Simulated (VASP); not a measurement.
Here is a VASP 6.6.1 calculation.

INCAR

```
SYSTEM = ZrSnTe4
  PREC = Accurate
  ENCUT = 600
  EDIFF = 1E-6
  ISMEAR = 0
  SIGMA = 0.1
  LREAL = .False.
  LASPH = .True.
  NELM = 60
  ALGO = Normal
  ISIF = 3
  LWAVE = .False.
  LCHARG = .False.
  GGA = PE
  IBRION = 2
  NSW = 90
  EDIFFG = -0.04
```

File KPOINTS:

```
Automatic mesh
0
Gamma
  4 4 4
  0 0 0
```

Contents of POSCAR:

```
ZrSnTe4
1.0
    5.4295954300      0.0000000000      0.0000000000
    0.0000000000      5.4295954300      0.0000000000
    0.0000000000      0.0000000000      6.6550819300
Zr Sn Te
1 1 4
Direct
    0.0000000000      0.0000000000      0.5000000000
    0.0000000000      0.0000000000      0.0000000000
    0.0000000000      0.5000000000      0.0000000000
    0.5000000000      0.0000000000      0.0000000000
    0.0000000000      0.5000000000      0.5000000000
    0.5000000000      0.0000000000      0.5000000000
```

Potentials or basis: VASP PAW PBE potentials, release 64 (Zr_sv, Sn_d, Te).

The run is started by

```console
$ cat potpaw_PBE.64/Zr_sv/POTCAR potpaw_PBE.64/Sn_d/POTCAR potpaw_PBE.64/Te/POTCAR > POTCAR
$ mpirun -np 1 vasp_std > vasp.out
```

Q: Estimate the relaxed volume.

A: 35.58 Å³/atom.

Q: What does it give for the space group after relaxing (to 0.1 Å)?

A: P4/mmm (No. 123).

Q: Estimate the relaxed cell.

A: a = 5.883 Å, b = 5.883 Å, c = 6.168 Å, α = 90.00°, β = 90.00°, γ = 90.00°.

Q: Predict the band gap on the k mesh.

A: Zero (bands 25 and 26 overlap by 1.74 eV).

Final structure:
```
Zr Sn Te
1.0
     5.88296    0.00000    0.00000
     0.00000    5.88296    0.00000
     0.00000    0.00000    6.16750
Zr Sn Te
1 1 4
Direct
  0.00000 0.00000 0.50000
  0.00000 0.00000 0.00000
  0.00000 0.50000 0.00000
  0.50000 0.00000 0.00000
  0.00000 0.50000 0.50000
  0.50000 0.00000 0.50000
```

Caveat: spin-orbit coupling is left out, which moves the levels of the heavy elements.

Time and hardware: the PBE cell relaxation behind this (6 atoms in its input) took 9 min on one MPI rank of AMD EPYC 9R14 (Zen 4). The host was shared with other jobs.
